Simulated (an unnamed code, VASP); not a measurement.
**CdIn2O4 in VASP and in the unnamed code**

The input INCAR:

```
ALGO = Normal ; EDIFF = 1E-6
ENCUT = 600 ; GGA = CA
GGA_COMPAT = False ; ISIF = 2
ISMEAR = 0 ; LASPH = True
LCHARG = False ; LREAL = False
LWAVE = False ; NBANDS = 75
NELM = 120 ; PREC = Accurate
SIGMA = 0.01
```

The input KPOINTS:

```
k-points
0
Gamma
  6 6 6
```

POSCAR

```
CdIn2O4
1.0
    0.0000000000      4.6003631796      4.6003631796
    4.6003631796      0.0000000000      4.6003631796
    4.6003631796      4.6003631796      0.0000000000
Cd In O
2 4 8
Direct
    0.0000000000      0.0000000000      0.0000000000
    0.2500000000      0.2500000000      0.2500000000
    0.6250000000      0.6250000000      0.6250000000
    0.1250000000      0.6250000000      0.6250000000
    0.6250000000      0.6250000000      0.1250000000
    0.6250000000      0.1250000000      0.6250000000
    0.8618762811      0.8618762811      0.8618762811
    0.8356288432      0.3881237189      0.3881237189
    0.8618762811      0.8618762811      0.4143711568
    0.3881237189      0.8356288432      0.3881237189
    0.4143711568      0.8618762811      0.8618762811
    0.3881237189      0.3881237189      0.3881237189
    0.8618762811      0.4143711568      0.8618762811
    0.3881237189      0.3881237189      0.8356288432
```

Input for the unnamed code:

```yaml
crystal:
  lattice:
    - [0.0, 4.6003631796, 4.6003631796]
    - [4.6003631796, 0.0, 4.6003631796]
    - [4.6003631796, 4.6003631796, 0.0]
  atoms:
    - { symbol: Cd, position: [0.0, 0.0, 0.0] }
    - { symbol: Cd, position: [0.25, 0.25, 0.25] }
    - { symbol: In, position: [0.625, 0.625, 0.625] }
    - { symbol: In, position: [0.125, 0.625, 0.625] }
    - { symbol: In, position: [0.625, 0.625, 0.125] }
    - { symbol: In, position: [0.625, 0.125, 0.625] }
    - { symbol: O, position: [0.8618762811, 0.8618762811, 0.8618762811] }
    - { symbol: O, position: [0.8356288432, 0.3881237189, 0.3881237189] }
    - { symbol: O, position: [0.8618762811, 0.8618762811, 0.4143711568] }
    - { symbol: O, position: [0.3881237189, 0.8356288432, 0.3881237189] }
    - { symbol: O, position: [0.4143711568, 0.8618762811, 0.8618762811] }
    - { symbol: O, position: [0.3881237189, 0.3881237189, 0.3881237189] }
    - { symbol: O, position: [0.8618762811, 0.4143711568, 0.8618762811] }
    - { symbol: O, position: [0.3881237189, 0.3881237189, 0.8356288432] }
kpoints:
  mp_grid: { grid: [6, 6, 6] }
  band_path:
    path:
      - [0.0, 0.0, 0.0]
      - [0.5, 0.0, 0.5]
      - [0.625, 0.25, 0.625]
      - [0.375, 0.375, 0.75]
      - [0.5, 0.5, 0.5]
      - [0.5, 0.25, 0.75]
      - [0.0, 0.0, 0.5]
    npoints: 1
hamiltonian:
  xc: lda
scf:
  occupations: { method: fixed }
  n_extra_bands: 7
output:
  forces: true
  stress: true
  eigenvalues: true
```

Alike in both runs: task single point; functional LDA; k mesh 6 × 6 × 6; no spin polarisation.

|  | VASP | unnamed code |
| --- | --- | --- |
| version | VASP 6.6.1 | unnamed code |
| potentials or method | VASP PAW LDA potentials, release 64 (Cd, In_d, O) | plane waves, PAW |
| plane-wave cutoff (eV) | 600 | 420 |
| occupations | gaussian, width 0.01 eV | fixed |
| valence electrons in the cell | 124 | 140 |

|  | VASP | unnamed code | unnamed code less VASP |
| --- | --- | --- | --- |
| gap on the k mesh at the Fermi level (eV) | 0.95 | 0.93 | -0.018 |
| pressure (GPa) | -4.3 | -5.0 | -0.73 |
| rms of the force components (eV/Å) | 0.006 | 0.010 | +0.0038 |

LDA's correlation is that of Perdew and Zunger in VASP and of Perdew and Wang (1992) in the unnamed code. Atom by atom the forces differ by 0.017 eV/Å (rms over components). VASP's potentials hold 124 valence electrons a cell and the unnamed code's 140, so a difference there can come from the potentials and not from the codes.

Cost of the runs:

- unnamed code: 1.1 s of wall time on 8 threads of an AMD EPYC 9R45 (Zen 5), started by `dft run input.yaml --threads 8 --pin off --max-ram 20275MiB --backend cpu --events-out ev --progress --plain --runs-dir out`.

Each run was timed once on a host shared with other jobs, which can slow it. A run may also have computed things that aren't shown. The unnamed code was a development build.
